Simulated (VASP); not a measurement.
# B (Fm-3m) in VASP: a series of runs

Runs on B. Level: PBEsol. Tasks: relaxation of cell and atoms.

Program: VASP 6.6.1. These are calculated values, not measurements. Logs are shortened: lines on timing, memory, paths and dates and some standing lists are left out, and cuts for length are marked.

## 1. The cell of the first run

It takes space group Fm-3m (No. 225, cubic). The conventional cell has a = 2.430 Å, b = 2.430 Å, c = 2.430 Å, α = 90.00°, β = 90.00°, γ = 90.00°. Within 2.3 Å of B (site symmetry m-3m) lie 12 B at 1.72 Å.

This isn't the form of B at room conditions, which is rhombohedral.

## 2. Relaxation of cell and atoms, PBEsol, target pressure 320 GPa, at which the enthalpy is minimised

The input, INCAR:

```
  PREC = Accurate
  ENCUT = 500
  EDIFF = 1E-7
  ISMEAR = -1
  SIGMA = 0.08
  LREAL = F
  LASPH = T
  NELM = 120
  ALGO = Normal
  ISIF = 3
  LWAVE = F
  LCHARG = F
  GGA = PS
  IBRION = 2
  NSW = 32
  EDIFFG = -0.005
  PSTRESS = 3200.0
  GGA_COMPAT = F
  NELMIN = 4
```

The input, KPOINTS:

```
regular mesh
0
Gamma
  26 26 26
```

The input, POSCAR:

```
B
1.0
    0.0000000000      1.2152019415      1.2152019415
    1.2152019415      0.0000000000      1.2152019415
    1.2152019415      1.2152019415      0.0000000000
B
1
Direct
    0.0000000000      0.0000000000      0.0000000000
```

Potentials or basis: VASP PAW PBE potentials, release 64 (B).

Launch:

```console
cat potpaw_PBE.64/B/POTCAR > POTCAR
mpirun -np 1 vasp_std > vasp.out
```

OUTCAR:

```text
PREC = Accurate
   ENCUT = 500
   EDIFF = 1E-7
   ISMEAR = -1
   LREAL = F
   LASPH = T
   NELM = 120
   ISIF = 3
   GGA = PS
   IBRION = 2
   NSW = 32
   EDIFFG = -0.005
   PSTRESS = 3200.0
   NELMIN = 4

 ion  position               nearest neighbor table
   1  0.000  0.000  0.000-

  LATTYP: Found a face centered cubic cell.
 ALAT       =     2.4304038830

  Lattice vectors:

 A1 = (   0.0000000000,   1.2152019415,   1.2152019415)
 A2 = (   1.2152019415,   0.0000000000,   1.2152019415)
 A3 = (   1.2152019415,   1.2152019415,   0.0000000000)

Analysis of symmetry for initial positions (statically):
=====================================================================
 Subroutine PRICEL returns:
 Original cell was already a primitive cell.

 Routine SETGRP: Setting up the symmetry group for a
 face centered cubic supercell.

 Subroutine GETGRP returns: Found 48 space group operations
 (whereof 48 operations were pure point group operations)
 out of a pool of 48 trial point group operations.

The static configuration has the point symmetry O_h .

Analysis of symmetry for dynamics (positions and initial velocities):
=====================================================================
 Subroutine PRICEL returns:
 Original cell was already a primitive cell.

 Routine SETGRP: Setting up the symmetry group for a
 face centered cubic supercell.

 Subroutine GETGRP returns: Found 48 space group operations
 (whereof 48 operations were pure point group operations)
 out of a pool of 48 trial point group operations.

The dynamic configuration has the point symmetry O_h .

 Subroutine INISYM returns: Found 48 space group operations
 (whereof 48 operations are pure point group operations),
 and found     1 'primitive' translations

----------------------------------------------------------------------------------------

                                     Primitive cell

  volume of cell :       3.5890

  direct lattice vectors                    reciprocal lattice vectors
     0.000000000  1.215201941  1.215201941    -0.411454247  0.411454247  0.411454247
     1.215201941  0.000000000  1.215201941     0.411454247 -0.411454247  0.411454247
     1.215201941  1.215201941  0.000000000     0.411454247  0.411454247 -0.411454247

  length of vectors
     1.718555067  1.718555067  1.718555067     0.712659661  0.712659661  0.712659661
[... 80 lines left out ...]
   LREAL  =      F    real-space projection
   EDIFFG = -.5E-02   stopping-criterion for IOM
   NSW    =     32    number of steps for IOM
   IBRION =      2    ionic relax: 0-MD 1-quasi-New 2-CG
   NFREE  =      1    steps in history (QN), initial steepest desc. (CG)
   ISIF   =      3    stress and relaxation
   ISYM   =      2    0-nonsym 1-usesym 2-fastsym
   POTIM  = 0.5000    time-step for ionic-motion
   TEBEG  =    0.0;   TEEND  =   0.0 temperature during run
   PSTRESS= 3200.0 pullay stress
   NELECT =       3.0000    total number of electrons
   NUPDOWN=      -1.0000    fix difference up-down
   EMIN   =  10.00;   EMAX   =-10.00  energy-range for DOS
   EFERMI =   0.00;   METHOD = LEGACY
   ISMEAR =    -1;   SIGMA  =   0.08  broadening in eV -4-tet -1-fermi 0-gaus
   EFERMI_NEDOS =   21; number of points for ismear=-14 and -15
   IALGO  =     38    algorithm
   IMIX   =      4    mixing-type and parameters
     AMIX     =   0.40;   BMIX     =  1.00
     AMIX_MAG =   1.60;   BMIX_MAG =  1.00
  volume/ion in A,a.u.               =       3.59        24.22
  Fermi-wavevector in a.u.,A,eV,Ry     =   1.542139  2.914220 32.357267  2.378192
  Thomas-Fermi vector in A             =   2.647986
   LORBIT       =      0    0 simple, 1 ext, 2 COOP (PROOUT), +10 PAW based schemes
   GGA     = PS    functional components
   LHFCALC =     F    Hartree Fock is set to
   AEXX    =    0.0000 exact exchange contribution
   IVDW    =     0    specifies the selected vdW correction
   LEPSILON=     F    determine dielectric tensor
   LRPA    =     F    only Hartree local field effects (RPA)
 conjugate gradient relaxation of ions
 non-spin polarized calculation
  energy-cutoff  :      500.00
  volume of cell :        3.59
 maximum number of plane-waves:       100
 NGX is ok and might be reduce to    14

--------------------------------------- Ionic step        1  -------------------------------------------

 number of electron       3.0000000 magnetization

 Free energy of the ion-electron system (eV)
  ---------------------------------------------------
  ext. energy  EPLUGINS =         0.00000000
  ---------------------------------------------------
  free energy    TOTEN  =        -4.19647570 eV

  energy without entropy =       -4.19320711  energy(sigma->0) =       -4.19484140

------------------------ aborting loop because EDIFF is reached ----------------------------------------

  FORCE on cell =-STRESS in cart. coord.  units (eV):
  Direction    XX          YY          ZZ          XY          YZ          ZX
  --------------------------------------------------------------------------------------
  -------------------------------------------------------------------------------------
  Total        7.2108289      7.2108289      7.2108289      0.0000000     -0.0000000      0.0000000
  in kB     3218.9958213   3218.9958213   3218.9958213      0.0000000     -0.0000000      0.0000000
  external PRESSURE =      18.9958213 kB  Pullay stress =    3200.0000000 kB
[... 61 lines left out ...]
--------------------------------------- Ionic step        3  -------------------------------------------

 number of electron       3.0000000 magnetization

 Free energy of the ion-electron system (eV)
  ---------------------------------------------------
  ext. energy  EPLUGINS =         0.00000000
  ---------------------------------------------------
  free energy    TOTEN  =        -4.20766430 eV

  energy without entropy =       -4.20439376  energy(sigma->0) =       -4.20602903

 E-fermi :  17.5121     XC(G=0): -15.2426

 val. band max:       17.4612492705   @ k =  -0.4231   0.3846   0.1538
 cond. band min:      17.5662267223   @ k =  -0.3077   0.4615   0.1923
 fundamental gap:      0.1049774518
 Fermi energy:        17.5120851254

 k-point     1 :       0.0000    0.0000    0.0000
  band No.  band energies     occupation
      1      -8.1507      2.00000
      2      42.2685      0.00000
      3      42.2685      0.00000
      4      42.2685      0.00000
      5      60.9990      0.00000
[... 177 lines left out ...]
 k-point    24 :       0.3846    0.0385    0.0000
  band No.  band energies     occupation
      1      -0.8582      2.00000
      2      17.1583      1.97628
      3      37.0942      0.00000
      4      38.4675      0.00000
      5      55.0487      0.00000

 [... further k-points ...]
[... 5 lines left out ...]
  --------------------------------------------------------------------------------------
  -------------------------------------------------------------------------------------
  Total        7.1797404      7.1797404      7.1797404      0.0000000      0.0000000     -0.0000000
  in kB     3200.1372587   3200.1372587   3200.1372587      0.0000000      0.0000000     -0.0000000
  external PRESSURE =       0.1372587 kB  Pullay stress =    3200.0000000 kB
[... 20 lines left out ...]
  energy  without entropy=       -4.2043937573  energy(sigma->0) =       -4.20602903

  enthalpy is  TOTEN    =         2.9717681425 eV   P V=        7.1794324466

 reached required accuracy - stopping structural energy minimisation
```

CONTCAR:

```text
B
   1.00000000000000
    -0.0000000000000000    1.2158320122472273    1.2158320122472273
     1.2158320122472273   -0.0000000000000000    1.2158320122472273
     1.2158320122472273    1.2158320122472273    0.0000000000000000
  B
     1
Direct
     0.0000000000000000    0.0000000000000000    0.0000000000000000

  0.00000000E+00  0.00000000E+00  0.00000000E+00
```

It took 7.7 s on 1 thread of Intel Xeon (Emerald Rapids), shared host; peak memory 0.11 GiB.

What came out:

```
Free energy                                                : -4.2077 eV
Relaxed volume                                             : 3.59 Å³/atom
Relaxed cell                                               : a = 1.719 Å, b = 1.719 Å, c = 1.719 Å, α = 60.00°, β = 60.00°, γ = 60.00°
Space group after relaxing (to 0.1 Å)                      : Fm-3m (No. 225)
Energy change on relaxing (the run minimises the enthalpy) : -11.2 meV/atom
Ionic steps                                                : 3
Pressure after relaxing                                    : 320.0 GPa
Band gap on the k mesh                                     : zero (an odd number of electrons rules out a gap without spin polarisation)
```

The path:
| step | energy change (eV) | largest force (eV/Å) | pressure (GPa) | volume (Å³) |
| --- | --- | --- | --- | --- |
| 1 | 0.0000 | 0.0000 | 321.90 | 3.59 |
| 2 | -0.0440 | 0.0000 | 314.48 | 3.61 |
| 3 | -0.0112 | 0.0000 | 320.01 | 3.59 |

Final structure:
```
B
1.0
     0.00000    1.21583    1.21583
     1.21583    0.00000    1.21583
     1.21583    1.21583    0.00000
B
1
Direct
  0.00000 0.00000 0.00000
```

Caveat: the cell is relaxed towards a set pressure, so the run minimises the enthalpy, not the energy; the PAW data sets were made with another functional, which shifts forces and pressure a little; an odd number of electrons without spin polarisation forces a metal; a magnetic or distorted state may lie lower.

## 3. Relaxation of cell and atoms, PBEsol

This run uses another cell than the first one, of 6.50 Å³/atom.

The input, INCAR:

```
ALGO = Normal
EDIFF = 1E-7
EDIFFG = -0.005
ENCUT = 500
GGA = PS
GGA_COMPAT = F
IBRION = 2
ISIF = 3
ISMEAR = -1
LASPH = T
LCHARG = F
LREAL = F
LWAVE = F
NELM = 120
NELMIN = 4
NSW = 60
PREC = Accurate
SIGMA = 0.08
```

The input, KPOINTS:

```
k-points
0
Gamma
  23 23 23
```

The input, POSCAR:

```
B
1.0
    0.0000000000      1.4812480342      1.4812480342
    1.4812480342      0.0000000000      1.4812480342
    1.4812480342      1.4812480342      0.0000000000
B
1
Direct
    0.0000000000      0.0000000000      0.0000000000
```

Potentials or basis: VASP PAW PBE potentials, release 64 (B).

Launch:

```console
cat potpaw_PBE.64/B/POTCAR > POTCAR
mpirun -np 1 vasp_std > vasp.out
```

Run time: 9.1 s. Hardware: 1 thread of Intel Xeon 8481C, shared host; peak memory 0.12 GiB.

Results (log left out):

| Property | Result |
| --- | --- |
| Free energy | -5.7580 eV |
| Relaxed volume | 5.83 Å³/atom |
| Relaxed cell | a = 2.020 Å, b = 2.020 Å, c = 2.020 Å, α = 60.00°, β = 60.00°, γ = 60.00° |
| Space group after relaxing (to 0.1 Å) | Fm-3m (No. 225) |
| Energy gained by relaxing | 55.9 meV/atom |
| Ionic steps | 3 |
| Pressure after relaxing | 0.0 GPa |
| Band gap on the k mesh | zero (an odd number of electrons rules out a gap without spin polarisation) |

The path:
```tsv
step	energy change (eV)	largest force (eV/Å)	pressure (GPa)	volume (Å³)
1	0.0000	0.0000	-24.59	6.50
2	-0.0477	0.0000	11.96	5.61
3	-0.0559	0.0000	0.05	5.83
```

Final structure:
```cif
data_structure
_symmetry_space_group_name_H-M 'P 1'
_symmetry_Int_Tables_number 1
_cell_length_a 2.0204
_cell_length_b 2.0204
_cell_length_c 2.0204
_cell_angle_alpha 60.000
_cell_angle_beta 60.000
_cell_angle_gamma 60.000
_cell_volume 5.83
loop_
_atom_site_label
_atom_site_type_symbol
_atom_site_fract_x
_atom_site_fract_y
_atom_site_fract_z
_atom_site_occupancy
B1 B 0.00000 0.00000 0.00000 1
```

Levels at points of the mesh, in eV from the Fermi level:
```csv
k point,band 1,band 2,band 3,band 4,band 5
"(0.00, 0.00, 0.00)",-19.32,16.13,16.13,16.13,32.65
```

Caveat: the PAW data sets were made with another functional, which shifts forces and pressure a little; an odd number of electrons without spin polarisation forces a metal; a magnetic or distorted state may lie lower.

## 4. Relaxation of cell and atoms, PBEsol, target pressure 320 GPa, at which the enthalpy is minimised

The input, INCAR:

```
SYSTEM = B
PREC = Accurate
ENCUT = 500
EDIFF = 1E-7
ISMEAR = -1
SIGMA = 0.08
LREAL = .FALSE.
LASPH = .TRUE.
NELM = 120
ALGO = Normal
ISIF = 3
LWAVE = .FALSE.
LCHARG = .FALSE.
GGA = PS
IBRION = 2
NSW = 60
EDIFFG = -0.005
PSTRESS = 3200.0
GGA_COMPAT = .FALSE.
NELMIN = 4
```

The input, KPOINTS:

```
Automatic mesh
0
G
  26 26 26
  0 0 0
```

The input, POSCAR:

```
B
1.0
    0.0000000000      1.2158103173      1.2158103173
    1.2158103173      0.0000000000      1.2158103173
    1.2158103173      1.2158103173      0.0000000000
B
1
Direct
    0.0000000000      0.0000000000      0.0000000000
```

Launch:

```console
cat potpaw_PBE.64/B/POTCAR > POTCAR
mpirun -np 1 vasp_std > vasp.out
```

It took 3.1 s on 1 thread of Intel Xeon 8481C, shared host; peak memory 0.11 GiB.

Results (log left out):

- Free energy: -4.2073 eV
- Pressure after relaxing: 320.1 GPa
- Band gap on the k mesh: zero (an odd number of electrons rules out a gap without spin polarisation)

Final structure:
```
B
1.0
     0.00000    1.21581    1.21581
     1.21581    0.00000    1.21581
     1.21581    1.21581    0.00000
B
1
Direct
  0.00000 0.00000 0.00000
```

Levels at points of the mesh, in eV from the Fermi level:
| k point | band 1 | band 2 | band 3 | band 4 | band 5 |
| --- | --- | --- | --- | --- | --- |
| (0.00, 0.00, 0.00) | -25.66 | 24.76 | 24.76 | 24.76 | 43.49 |
| (0.50, 0.00, 0.00) | -15.13 | -5.77 | 20.08 | 20.08 | 38.69 |
| (0.50, 0.50, 0.00) | -10.87 | 0.77 | 9.02 | 9.02 | 20.05 |

Caveat: the cell is relaxed towards a set pressure, so the run minimises the enthalpy, not the energy; the PAW data sets were made with another functional, which shifts forces and pressure a little; an odd number of electrons without spin polarisation forces a metal; a magnetic or distorted state may lie lower.

The gap in the log of VASP goes by the Fermi energy; the results here count the filled bands.